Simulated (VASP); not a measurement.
# Ta2N (P-3m1) in VASP: a series of runs, part 2 of 2

VASP 6.6.1. The steps go on from the part before.

### Step 3. Single point, PBEsol (13.46 Å³/atom)

This run uses another cell than the first one, of 13.46 Å³/atom.

Contents of INCAR:

```
SYSTEM = Ta2N
ALGO     = Normal         ! electronic algorithm
EDIFF    = 1E-6           ! SCF threshold, eV
ENCUT    = 520            ! plane-wave cutoff, eV
GGA      = PS             ! functional
ISIF     = 2              ! what is computed and relaxed
ISMEAR   = 0              ! smearing method
LASPH    = .True.         ! aspherical terms in the spheres
LCHARG   = .False.        ! write CHGCAR
LREAL    = .False.        ! projectors in reciprocal space
LWAVE    = .False.        ! write WAVECAR
NBANDS   = 20             ! bands
NELM     = 60             ! most SCF steps
PREC     = Accurate       ! precision mode
SIGMA    = 0.15           ! smearing width, eV
```

Contents of KPOINTS:

```
k-points
0
Gamma
  18 18 10
  0 0 0
```

Contents of POSCAR:

```
Ta2N
1.0
    3.2256950043      0.0000000000      0.0000000000
   -1.6128475022      2.7935338186      0.0000000000
    0.0000000000      0.0000000000      4.4808129305
Ta N
2 1
Direct
    0.6666666667      0.3333333333      0.7463700642
    0.3333333333      0.6666666667      0.2536299358
    0.0000000000      0.0000000000      0.0000000000
```

Potentials or basis: VASP PAW PBE potentials, release 64 (Ta_pv, N).

Command:

```bash
$ cat potpaw_PBE.64/Ta_pv/POTCAR potpaw_PBE.64/N/POTCAR > POTCAR
$ mpirun -np 1 vasp_std > vasp.out
```

Wall time 71 s (1 thread of Intel Xeon 6975P-C (Granite Rapids), shared host); peak memory 0.34 GiB.

It converged, with:

* Free energy: -36.1997 eV
* Pressure: -3.5 GPa
* Largest force: 0.907 eV/Å
* Band gap on the k mesh: zero (an odd number of electrons rules out a gap without spin polarisation)

Forces in eV/Å, atoms in the order of the input:
```
Ta   0.000  0.000  0.907
Ta   0.000  0.000 -0.907
N    0.000  0.000  0.000
```

Stress tensor (GPa, compression positive):
```
-13.69   0.00   0.00
  0.00 -13.69   0.00
  0.00   0.00  16.80
```

Levels at points of the mesh, in eV from the Fermi level:
| k point | band 10 | band 11 | band 12 | band 13 | band 14 | band 15 | band 16 | band 17 | band 18 | band 19 |
| --- | --- | --- | --- | --- | --- | --- | --- | --- | --- | --- |
| (0.00, 0.00, 0.00) | -6.34 | -4.52 | -0.36 | -0.36 | -0.07 | -0.07 | 0.47 | 0.56 | 1.36 | 1.36 |
| (0.50, 0.00, 0.00) | -5.85 | -4.43 | -2.70 | -1.35 | 1.11 | 2.93 | 3.76 | 3.80 | 3.87 | 4.48 |
| (0.00, 0.00, 0.50) | -6.61 | -1.84 | -1.82 | -1.57 | -1.57 | 1.81 | 2.40 | 2.71 | 2.71 | 3.29 |
| (0.50, 0.00, 0.50) | -6.10 | -2.75 | -2.06 | -1.97 | 0.47 | 0.54 | 2.51 | 2.92 | 3.58 | 4.11 |

Caveat: the stress differs along the axes, from -14 to 17 GPa; the PAW data sets were made with another functional, which shifts forces and pressure a little; spin-orbit coupling is left out, which moves the levels of the heavy elements.

### Step 4. Single point, PBEsol (12.14 Å³/atom)

This run uses another cell than the first one, of 12.14 Å³/atom.

Contents of INCAR:

```
PREC = Accurate
ENCUT = 700
EDIFF = 1E-6
ISMEAR = 0
SIGMA = 0.15
LREAL = F
LASPH = T
NELM = 120
ALGO = Normal
ISIF = 2
LWAVE = F
LCHARG = F
GGA = PS
NBANDS = 22
GGA_COMPAT = F
```

Contents of KPOINTS:

```
Automatic mesh
0
Gamma
  18 18 10
```

Contents of POSCAR:

```
Ta2N
1.0
    3.1166779814      0.0000000000      0.0000000000
   -1.5583389907      2.6991223073      0.0000000000
    0.0000000000      0.0000000000      4.3293773840
Ta N
2 1
Direct
    0.6666666667      0.3333333333      0.7463700642
    0.3333333333      0.6666666667      0.2536299358
    0.0000000000      0.0000000000      0.0000000000
```

Potentials or basis: VASP PAW PBE potentials, release 64 (Ta_sv_GW, N).

Command:

```bash
$ cat potpaw_PBE.64/Ta_sv_GW/POTCAR potpaw_PBE.64/N/POTCAR > POTCAR
$ mpirun -np 1 vasp_std > vasp.out
```

Run time: 7 min. Hardware: 1 thread of Intel Xeon Platinum 8488C (Sapphire Rapids), shared host; peak memory 0.5 GiB.

Results (log left out):

* Free energy: -40.9427 eV
* Pressure: 31.6 GPa
* Largest force: 0.419 eV/Å
* Band gap on the k mesh: zero (an odd number of electrons rules out a gap without spin polarisation)

Forces on the atoms (eV/Å):
```
Ta   0.000  0.000  0.419
Ta   0.000  0.000 -0.419
N    0.000  0.000  0.000
```

Stress tensor (GPa, compression positive):
```
19.21  0.00  0.00
 0.00 19.21  0.00
 0.00  0.00 56.43
```

Levels at points of the mesh, in eV from the Fermi level:
```tsv
k point	band 12	band 13	band 14	band 15	band 16	band 17	band 18	band 19	band 20	band 21
(0.00, 0.00, 0.00)	-6.93	-4.38	-0.42	-0.42	-0.10	-0.10	0.46	0.61	1.50	1.50
(0.50, 0.00, 0.00)	-6.24	-5.00	-2.82	-1.27	1.31	3.37	4.37	4.39	4.44	5.24
(0.00, 0.00, 0.50)	-7.26	-2.07	-1.81	-1.81	-1.75	2.45	2.64	3.11	3.11	3.78
(0.50, 0.00, 0.50)	-6.55	-3.03	-2.07	-1.90	0.55	0.55	2.89	3.33	4.14	4.76
```

Caveat: the stress differs along the axes, from 19 to 56 GPa; the PAW data sets were made with another functional, which shifts forces and pressure a little; spin-orbit coupling is left out, which moves the levels of the heavy elements.

### Step 5. Single point, PBEsol (13.99 Å³/atom)

This run uses another cell than the first one, of 13.99 Å³/atom.

Contents of INCAR:

```
ALGO = Normal
EDIFF = 1E-7
ENCUT = 520
GGA = PS
ISIF = 2
ISMEAR = 0
LASPH = True
LCHARG = False
LREAL = False
LWAVE = False
NBANDS = 20
NELM = 80
PREC = Accurate
SIGMA = 0.15
```

Contents of KPOINTS:

```
k-points
0
Gamma
  18 18 10
```

Contents of POSCAR:

```
Ta2N
1.0
    3.1386271262      0.0000000000      0.0000000000
   -1.5693135631      2.7181308243      0.0000000000
    0.0000000000      0.0000000000      4.9185348182
Ta N
2 1
Direct
    0.6666666667      0.3333333333      0.7463700642
    0.3333333333      0.6666666667      0.2536299358
    0.0000000000      0.0000000000      0.0000000000
```

Potentials or basis: VASP PAW PBE potentials, release 64 (Ta_pv, N).

Command:

```bash
$ cat potpaw_PBE.64/Ta_pv/POTCAR potpaw_PBE.64/N/POTCAR > POTCAR
$ mpirun -np 1 vasp_std > vasp.out
```

Wall time 77 s (1 thread of Intel Xeon 6975P-C (Granite Rapids), shared host); peak memory 0.35 GiB.

The run converged. Its results:

```yaml
Free_energy: -36.3876 eV
Pressure: -15.1 GPa
Largest_force: 0.283 eV/Å
Band_gap_on_the_k_mesh: zero (an odd number of electrons rules out a gap without spin polarisation)
```

Forces in eV/Å, atoms in the order of the input:
```
Ta   0.000  0.000  0.283
Ta   0.000  0.000 -0.283
N    0.000  0.000  0.000
```

Stress tensor (GPa, compression positive):
```
-14.97   0.00   0.00
  0.00 -14.97   0.00
  0.00   0.00 -15.27
```

Levels at points of the mesh, in eV from the Fermi level:
```
           k point  band 9  band 10  band 11  band 12  band 13  band 14  band 15  band 16  band 17  band 18
(0.00, 0.00, 0.00)   -5.92    -5.92    -4.92    -0.65    -0.24    -0.24     0.27     0.27     0.34     1.16
(0.50, 0.00, 0.00)   -6.39    -6.22    -4.38    -2.54    -1.36     1.72     1.84     3.55     3.81     4.05
(0.00, 0.00, 0.50)   -6.08    -6.08    -2.75    -2.62    -1.08    -1.08     1.74     1.74     2.17     2.17
(0.50, 0.00, 0.50)   -6.52    -5.98    -3.21    -2.10    -2.08    -0.19     0.74     3.14     3.38     3.85
```

Caveat: the cell stands under tension; the PAW data sets were made with another functional, which shifts forces and pressure a little; spin-orbit coupling is left out, which moves the levels of the heavy elements.

### Step 6. Summary

```csv
potentials or basis,cell,cutoff (eV),gap on the mesh (eV),pressure (GPa),largest force (eV/Å)
"VASP PAW PBE potentials, release 64 (Ta_pv, N)","a = 3.172, b = 3.172, c = 4.542 Å, angles 90.0, 90.0, 120.0°, 3 atoms",520,none,1.6,0.60
"VASP PAW PBE potentials, release 64 (Ta_pv, N)","a = 3.226, b = 3.226, c = 4.481 Å, angles 90.0, 90.0, 120.0°, 3 atoms",520,none,-3.5,0.91
"VASP PAW PBE potentials, release 64 (Ta_sv_GW, N)","a = 3.117, b = 3.117, c = 4.329 Å, angles 90.0, 90.0, 120.0°, 3 atoms",700,none,31.6,0.42
"VASP PAW PBE potentials, release 64 (Ta_pv, N)","a = 3.139, b = 3.139, c = 4.919 Å, angles 90.0, 90.0, 120.0°, 3 atoms",520,none,-15.1,0.28
```

Alike in all rows: task single point; level PBEsol; no spin polarisation; k mesh 18 × 18 × 10; smearing gaussian 0.15 eV.

Caveats: the PAW data sets were made with another functional, which shifts forces and pressure a little; spin-orbit coupling is left out, which moves the levels of the heavy elements; the stress differs along the axes, from -6 to 17 GPa (at least some runs); the stress differs along the axes, from -14 to 17 GPa (at least some runs); the stress differs along the axes, from 19 to 56 GPa (at least some runs); the cell stands under tension (at least some runs).

Total energies depend on the potentials used, so only differences within one code and one set of settings carry meaning.
